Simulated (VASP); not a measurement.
Set up this calculation in VASP 6.6.1, as the native input.

| Quantity | Value |
| --- | --- |
| Task | single point |
| Functional | LDA |
| Potentials or basis | VASP PAW LDA potentials, release 64 (Si, O) |
| Cutoff | 520 eV |
| k mesh | 1 × 1 × 1 |
| Occupations | fermi-dirac, width 0.05 eV |
| Spin | collinear spin |
| Dipole correction | no |
| Further INCAR settings | LREAL = Auto; ALGO = Normal; EDIFF = 1e-06; NBANDS = 165 |

The structure of Si16O33 (a cell with a defect) lies in POSCAR:

```
Si16O33
1.0
  -11.1032000000      0.0000000000      0.0000000000
    0.0000000000     -7.8989000000      0.0000000000
   -3.7716200000      0.0000000000      9.2120020000
Si O
16 33
Direct
    0.3700030832      0.3750940564      0.4044670997
    0.6588636783      0.4093510852      0.3240992998
    0.6441216542      0.6294855364      0.0801803684
    0.3457850067      0.6087410447      0.1669040137
    0.3661174752      0.3604095239      0.9092171099
    0.6549257555      0.4121223214      0.8224653183
    0.6363197831      0.6337739938      0.5828126005
    0.3480408397      0.5901971939      0.6684025992
    0.8458911275      0.9127295666      0.4237049179
    0.1331737806      0.8645512609      0.3389741946
    0.1578426101      0.0802647297      0.0727936670
    0.8687598170      0.1284760475      0.1644559466
    0.8504504657      0.9130248075      0.9172425475
    0.1396455175      0.8728559924      0.8243141178
    0.1569675738      0.0995999960      0.5729131258
    0.8679475115      0.1368689081      0.6620747335
    0.0203801878      0.1799167444      0.1196464683
   -0.0179441910      0.8136434925      0.3833907152
    0.6706006254      0.5722704943      0.2211778553
    0.3248459960      0.5074541646      0.0320734596
    0.3539075562      0.4373147458      0.2597683274
    0.6715034046      0.4760296443      0.4712509729
    0.2184401216      0.6973110153      0.2852605917
    0.2768486504      0.2011123047     -0.0180844688
    0.0176377994      0.1948278282      0.6199298804
   -0.0106106649      0.8182752171      0.8670990487
    0.6598681356      0.5779123680      0.7264924295
    0.3364955314      0.5280792075      0.5205647526
    0.3394612053      0.4275323753      0.7707014737
    0.6671873719      0.4715822533      0.9714166872
    0.2303781897      0.7158707916      0.7496954267
    0.2744707884      0.2196930002      0.4790429377
    0.4923871916      0.6890037564      0.1390343621
    0.5202236683      0.3158463374      0.3638978780
    0.1754144590      0.0117453442      0.2164808011
    0.8458623681      0.0728601300      0.0201919035
    0.8319883140      0.9705642171      0.2752566951
    0.1549113489      0.9339085530      0.4798148968
    0.7775162836      0.2854476674      0.2401202392
    0.7355305162      0.7844730321      0.0020021036
    0.4854937173      0.6864770899      0.6296727215
    0.5181084591      0.3134225685      0.8609447491
    0.1756569039      0.0360602752      0.7182302281
    0.8453529572      0.0791039030      0.5181670236
    0.8312652353      0.9798806324      0.7740743228
    0.1589160655      0.9200769819      0.9722550461
    0.7745509510      0.2925728246      0.7351283636
    0.7260658071      0.7930761789      0.5114345033
    0.3679986668      0.7710521966      1.0299714440
```

These files were run (other wordings do the same):

INCAR

```
PREC = Accurate ; ENCUT = 520
EDIFF = 1E-6 ; ISMEAR = -1
SIGMA = 0.05 ; LREAL = Auto
LASPH = True ; NELM = 150
ALGO = Normal ; ISIF = 2
LWAVE = False ; LCHARG = True
ISPIN = 2 ; MAGMOM = 0 0 0 0 0 0 0 0 0 0 0 0 0 0 0 0 0 0 0 0 0 0 0 0 0 0 0 0 0 0 0 0 0 0 0 0 0 0 0 0 0 0 0 0 0 0 0 0 1
LORBIT = 11 ; LELF = True
LVHAR = True ; NBANDS = 165
```

KPOINTS

```
regular mesh
0
Gamma
  1 1 1
```

Potentials or basis: VASP PAW LDA potentials, release 64 (Si, O).

The run is started by

```bash
$ cat potpaw_LDA.64/Si/POTCAR potpaw_LDA.64/O/POTCAR > POTCAR
$ mpirun -np 1 vasp_gam > vasp.out
```

Results of the run:

- Pressure: 0.1 GPa
- Largest force: 0.132 eV/Å
- Band gap on the k mesh: 0.99 eV
- Net moment: 2.00 μB per cell
- Site moments: Si +0.00, -0.00, -0.01 (each value once); O +0.00, +0.02, +0.21, +0.01, +0.20, -0.00, +1.16 (each value once) μB
- Valence electrons inside the program's atomic spheres: Si 1.68, 1.69, 1.61 (each value once); O 5.21, 5.22, 5.17, 5.23, 5.24, 5.25, 5.15, 4.72 (each value once)

Caveat: the k points lie up to 0.80 Å⁻¹ apart.

Run time: 6.5 min on 1 thread of AMD EPYC 7R13 Processor (Zen 3), with other jobs on the host, peak memory 0.65 GiB.
